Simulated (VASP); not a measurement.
# CaSi7O16 (a cell with a defect) in VASP: notebook, part 2 of 2

VASP 6.6.1. Earlier steps stand in the parts before.

## 3. Single point, PBE, collinear spin

INCAR reads:

```
SYSTEM = CaSi7O16
  ALGO = Normal
  EDIFF = 1E-6
  ENCUT = 520
  GGA = PE
  GGA_COMPAT = .FALSE.
  ISIF = 2
  ISMEAR = -1
  ISPIN = 2
  LASPH = .TRUE.
  LCHARG = .FALSE.
  LORBIT = 11
  LREAL = .FALSE.
  LWAVE = .FALSE.
  MAGMOM = 0 0 0 0 0 0 0 0 0.02 0.03 0.15 0.01 0.03 0.02 0 0.15 0.01 0.16 0.02 0.01 0.15 0 0.02 0.02
  NBANDS = 89
  NELECT = 135.0
  NELM = 200
  NUPDOWN = 1.0
  PREC = Accurate
  SIGMA = 0.01
```

KPOINTS reads:

```
k-points
0
G
  1 1 1
  0 0 0
```

POSCAR reads:

```
CaSi7O16
1.0
    0.0000000000      5.0813926894      7.0944098913
    5.0813926894      0.0000000000      7.0944098913
    5.0813926894      5.0813926894      0.0000000000
Si Ca O
7 1 16
Direct
    0.2540022633      0.2531046457      0.4451134830
    0.7486517990      0.7464006138      0.9508864016
    0.0355790790      0.7044097636      0.1595984988
    0.5924654427      0.1456212129      0.6020423826
    0.4065101958      0.8569685111      0.3407810428
    0.9671159633      0.2939936346      0.8966748004
   -0.0000121695      0.0003301968      0.3181371046
    0.5010762978      0.4993777499      0.7736345343
    0.1507632576      0.2117683849      0.6899570501
    0.5324498111      0.7904175725      0.1122856597
    0.4352082735      0.3049105923      0.7555436290
    0.9319195958      0.8769720674      0.2931317223
    0.4725268509      0.2072773555      0.4290692680
    0.8576380186      0.7844768890      1.0470641596
    0.2080770371      0.8420679849      0.4207910770
    0.7744528064      0.3091270439      0.9003222663
    0.0659990628      0.1256541083      0.1026293988
    0.5593978861      0.7030867278      0.5009539369
    0.3063734160      0.1001042394      0.3204155360
    0.9070047432      0.5125411014      0.9074096461
    0.2362096947      0.6804961144      0.9953420672
    0.7932345046      0.1574892858      0.4722750680
    0.0904652724      0.4884237254      0.3317921025
    0.6899035784      0.9038153711      0.7288901602
```

Potentials or basis: VASP PAW PBE potentials, release 64 (Si, Ca_sv, O).

Launch:

```bash
$ cat potpaw_PBE.64/Si/POTCAR potpaw_PBE.64/Ca_sv/POTCAR potpaw_PBE.64/O/POTCAR > POTCAR
$ mpirun -np 1 vasp_gam > vasp.out
```

It took 4 min on 1 thread of Intel Xeon 8481C, shared host; peak memory 0.77 GiB.

Results (log left out):

```yaml
Free_energy: -180.0350 eV
Largest_force: 0.105 eV/Å
Net_moment: 1.00 μB per cell
Site_moments: Si -0.00; Ca -0.01; O +0.02, +0.03, +0.16, +0.01, +0.00, +0.15, +0.17 (each value once) μB
Valence_electrons_inside_the_program's_atomic_spheres: Si 1.64, 1.63, 1.65, 1.66 (each value once); Ca 8.28; O 5.24, 5.22, 5.09, 5.21, 5.11, 5.23 (each value once)
```

Forces on the atoms (eV/Å):
```
Si  -0.007 -0.104  0.018
Si  -0.018 -0.042 -0.026
Si   0.013  0.020 -0.039
Si  -0.070 -0.003 -0.018
Si  -0.044 -0.026 -0.002
Si  -0.044  0.039  0.058
Si   0.021  0.023 -0.031
Ca   0.040  0.017 -0.004
O    0.040  0.006 -0.015
O    0.027  0.023  0.030
O    0.047 -0.009 -0.003
O   -0.038  0.015  0.017
O    0.038  0.020 -0.030
O   -0.008  0.051  0.023
O    0.032 -0.019  0.002
O   -0.022  0.000 -0.012
O    0.022 -0.040  0.014
O   -0.022  0.040 -0.001
O    0.005  0.013  0.015
O   -0.006 -0.004  0.007
O   -0.010 -0.072  0.011
O   -0.020  0.009 -0.006
O    0.012  0.033 -0.019
O    0.013  0.010  0.010
```

Caveat: the k points lie up to 0.98 Å⁻¹ apart, too coarse for converged energies, forces and pressures; the cell carries a net charge on a neutralising background, which shifts energy and pressure; the cell is charged against a uniform background, so pressure and absolute levels hang on convention; the total moment is fixed, so each spin has its own Fermi level and the state may be an excited one.

## 4. Single point, LDA

INCAR reads:

```
PREC = Accurate
ENCUT = 520
EDIFF = 1E-6
ISMEAR = -1
SIGMA = 0.01
LREAL = False
LASPH = True
NELM = 120
ALGO = Normal
ISIF = 2
LWAVE = False
LCHARG = False
NBANDS = 85
NELECT = 136.0
GGA_COMPAT = False
```

KPOINTS reads:

```
Automatic mesh
0
Gamma
  1 1 1
  0.25 0.25 0.25
```

POSCAR reads:

```
CaSi7O16
1.0
    0.0000000000      5.0813926894      7.0944098913
    5.0813926894      0.0000000000      7.0944098913
    5.0813926894      5.0813926894      0.0000000000
Si Ca O
7 1 16
Direct
    0.2565355801      0.2515727257      0.4465822860
    0.7443944988      0.7487131610      0.9540559184
    0.0404032927      0.7040560861      0.1537171264
    0.5926915590      0.1461627932      0.6054845782
    0.4085991727      0.8532300289      0.3441349424
    0.9606833947      0.2961246013      0.8979451264
    0.0007476186     -0.0005287080      0.3163107447
    0.5003159650      0.5001070650      0.7752228552
    0.1490245166      0.2201814990      0.6912563248
    0.5217531621      0.8038738229      0.1064663997
    0.4387148747      0.3040418278      0.7562805446
    0.9348603330      0.8737770182      0.2930424922
    0.4792633268      0.1966633837      0.4310518753
    0.8521928510      0.7814780420      1.0579061904
    0.2077142237      0.8409693629      0.4201036283
    0.7722478514      0.3082664313      0.9020643289
    0.0662481468      0.1249643695      0.1010172050
    0.5630576195      0.6949385155      0.4983017299
    0.3008704833      0.0989551954      0.3281039761
    0.9008770423      0.5131546328      0.9156588789
    0.2289008843      0.6926346438      0.9822268865
    0.7940704182      0.1577682795      0.4688934924
    0.1003403517      0.4861988019      0.3272006340
    0.6994476099      0.9003070567      0.7269540089
```

Potentials or basis: VASP PAW LDA potentials, release 64 (Si, Ca_sv, O).

Launch:

```bash
$ cat potpaw_LDA.64/Si/POTCAR potpaw_LDA.64/Ca_sv/POTCAR potpaw_LDA.64/O/POTCAR > POTCAR
$ mpirun -np 1 vasp_std > vasp.out
```

OUTCAR:

```text
PREC = Accurate
   ENCUT = 520
   EDIFF = 1E-6
   ISMEAR = -1
   LREAL = False
   LASPH = True
   NELM = 120
   ISIF = 2
   NELECT = 136.0

 ion  position               nearest neighbor table
   1  0.257  0.252  0.447-  23 1.62  19 1.62   9 1.62  13 1.63   4 3.01   5 3.10
   2  0.744  0.749  0.954-  20 1.62  24 1.62  14 1.62  10 1.63   5 3.01   4 3.09
   3  0.040  0.704  0.154-  21 1.57  12 1.64  14 1.65  23 1.65   7 3.02
   4  0.593  0.146  0.605-  11 1.57  24 1.65  13 1.65  22 1.67   7 2.95   1 3.01   2 3.09
   5  0.409  0.853  0.344-  18 1.57  19 1.65  10 1.65  15 1.67   7 2.95   2 3.01   1 3.10
   6  0.961  0.296  0.898-  16 1.56  17 1.64   9 1.65  20 1.65   7 3.02
   7  0.001  0.999  0.316-  17 1.62  12 1.62  22 1.64  15 1.64   5 2.95   4 2.95   3 3.02   6 3.02
[... 574 lines left out ...]
  external PRESSURE =      28.6958521 kB  Pullay stress =       0.0000000 kB

 VOLUME and BASIS-vectors are now :
 -----------------------------------------------------------------------------
  energy-cutoff  :      520.00
  volume of cell :      366.36
      direct lattice vectors                 reciprocal lattice vectors
     0.000000000  5.081392689  7.094409891    -0.098398221  0.098398221  0.070478025
     5.081392689  0.000000000  7.094409891     0.098398221 -0.098398221  0.070478025
     5.081392689  5.081392689  0.000000000     0.098398221  0.098398221 -0.070478025

 POSITION                                       TOTAL-FORCE (eV/Angst)
 -----------------------------------------------------------------------------------
      3.54760      3.57282      3.60473        -0.026441     -0.025990     -0.001011
      8.65244      8.63049     10.59272        -0.025984     -0.014996      0.004107
      4.35868      0.98640      5.28150         0.106042     -0.032173     -0.112602
      3.81942      6.08840      5.24174        -0.104122     -0.023685      0.018661
      6.08428      3.82494      8.95193        -0.015703     -0.102186     -0.021420
      6.06754      9.44442      8.91631        -0.025480      0.111250      0.116658
[... 16 lines left out ...]
      4.13320      2.17250      4.16115        -0.114622      0.071653      0.195674
      8.26875      7.24811     11.34932         0.298619      0.074276      0.114601
 -----------------------------------------------------------------------------------
    total drift:                                0.000120      0.000742      0.000364

  FREE ENERGIE OF THE ION-ELECTRON SYSTEM (eV)
  ---------------------------------------------------
  free  energy   TOTEN  =      -197.2967106616 eV

  energy  without entropy=     -197.2967106616  energy(sigma->0) =     -197.29671066
```

Wall time 5.1 min (1 thread of Intel Xeon 8481C, shared host); peak memory 0.47 GiB.

Results:

```yaml
Free_energy: -197.2967 eV
Largest_force: 0.495 eV/Å
```

Forces in eV/Å, atoms in the order of the input:
```
Si  -0.026 -0.026 -0.001
Si  -0.026 -0.015  0.004
Si   0.106 -0.032 -0.113
Si  -0.104 -0.024  0.019
Si  -0.016 -0.102 -0.021
Si  -0.025  0.111  0.117
Si   0.026  0.031 -0.011
Ca   0.011  0.018 -0.005
O    0.129 -0.185  0.104
O    0.167  0.286  0.261
O   -0.334  0.038  0.201
O   -0.183  0.071  0.275
O    0.291  0.159 -0.267
O   -0.177  0.144 -0.118
O   -0.011 -0.315  0.381
O    0.029  0.027  0.291
O    0.085 -0.175 -0.261
O    0.040 -0.331 -0.197
O    0.063  0.297 -0.099
O    0.061 -0.130 -0.186
O    0.024  0.026 -0.302
O   -0.313 -0.020 -0.382
O   -0.115  0.072  0.196
O    0.299  0.074  0.115
```

Caveat: the cell carries a net charge on a neutralising background, which shifts energy and pressure; the cell is charged against a uniform background, so pressure and absolute levels hang on convention.
